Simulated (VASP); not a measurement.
Set up this calculation in VASP 6.6.1, as the native input.

* Task: single point
* Functional: PBE
* Potentials or basis: VASP PAW PBE potentials, release 64 (Li_sv)
* Cutoff: 750 eV
* k mesh: 6 × 6 × 6
* Occupations: gaussian, width 0.1 eV
* Spin: no spin polarisation
* Dipole correction: no
* Further INCAR settings: ALGO = Normal; EDIFF = 1e-06; NBANDS = 8

The structure of Li lies in POSCAR:

```
Li
1.0
    2.7328799403      0.0000000000      0.0000000000
    0.0000000000      2.7328799403      0.0000000000
    0.0000000000      0.0000000000      2.7322514409
Li
1
Direct
    0.5000000000      0.5000000000      0.5000000000
```

The cell was generated, and may not be a known phase.

The input as run:

INCAR

```
SYSTEM = Li
ALGO = Normal
EDIFF = 1E-6
ENCUT = 750
GGA = PE
GGA_COMPAT = .FALSE.
ISIF = 2
ISMEAR = 0
LASPH = .TRUE.
LCHARG = .TRUE.
LELF = .TRUE.
LREAL = .FALSE.
LVHAR = .TRUE.
LWAVE = .FALSE.
NBANDS = 8
NELM = 120
PREC = Accurate
SIGMA = 0.1
```

KPOINTS

```
k-points
0
G
  6 6 6
  0 0 0
```

Potentials or basis: VASP PAW PBE potentials, release 64 (Li_sv).

Command:

```sh
$ cat potpaw_PBE.64/Li_sv/POTCAR > POTCAR
$ mpirun -np 1 vasp_std > vasp.out
```

It gave:

```yaml
Pressure: -0.2 GPa
Band_gap_on_the_k_mesh: zero (an odd number of electrons rules out a gap without spin polarisation)
```

Caveat: the k points lie up to 0.38 Å⁻¹ apart, too coarse for converged energies and pressures of a metal.

Run time: 5.1 s on 1 thread of Intel Xeon 8481C, on a shared host, peak memory 0.13 GiB.
